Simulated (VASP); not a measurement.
Set up this calculation in VASP 6.6.1, as the native input.

| Property | Result |
| --- | --- |
| Task | single point |
| Functional | PBE |
| Potentials or basis | VASP PAW PBE potentials, release 64 (Pr, B, Br) |
| Cutoff | 520 eV |
| k mesh | 3 × 3 × 3 |
| Occupations | gaussian, width 0.1 eV |
| Spin | no spin polarisation |
| Dipole correction | no |
| Further INCAR settings | ALGO = Normal; EDIFF = 1e-06; NBANDS = 34 |

The structure of Pr2BBr3 lies in POSCAR:

```
Pr2BBr3
1.0
    3.1794547400      1.8356590500      5.0788300100
   -3.1794547400      1.8356590500      5.0788300100
    0.0000000000     -3.6713181100      5.0788300100
Pr B Br
2 1 3
Direct
    0.1425487000      0.1425487000      0.1425487000
    0.8574513000      0.8574513000      0.8574513000
    0.0000000000      0.0000000000      0.0000000000
    0.5000000000      0.5000000000      0.0000000000
    0.0000000000      0.5000000000      0.5000000000
    0.5000000000      0.0000000000      0.5000000000
```

The input as run:

INCAR

```
PREC = Accurate
ENCUT = 520
EDIFF = 1E-6
ISMEAR = 0
SIGMA = 0.1
LREAL = False
LASPH = True
NELM = 80
ALGO = Normal
ISIF = 2
LWAVE = False
LCHARG = True
GGA = PE
LELF = True
LVHAR = True
NBANDS = 34
```

KPOINTS

```
Automatic mesh
0
Gamma
  3 3 3
```

Potentials or basis: VASP PAW PBE potentials, release 64 (Pr, B, Br).

The run is started by

```console
$ cat potpaw_PBE.64/Pr/POTCAR potpaw_PBE.64/B/POTCAR potpaw_PBE.64/Br/POTCAR > POTCAR
$ mpirun -np 1 vasp_std > vasp.out
```

It gave:

The pressure is 1.5 GPa, the largest force is 1.600 eV/Å and the band gap on the k mesh is zero (band 25 reaches 3.90 eV, above the bottom of band 26 at 3.75 eV).

Caveat: the k points lie up to 0.40 Å⁻¹ apart; spin-orbit coupling is left out, which moves the levels of the heavy elements; the run has no spin polarisation; without U or exact exchange the f levels are misplaced, which can close gaps and shift moments and volumes; forces of over 1 eV/Å act on the atoms, so gaps and moduli don't describe the material at rest.

Run time: 2.2 min on 1 thread of Intel(R) Xeon(R) Platinum 8488C (Sapphire Rapids), with other jobs on the host, peak memory 0.34 GiB.
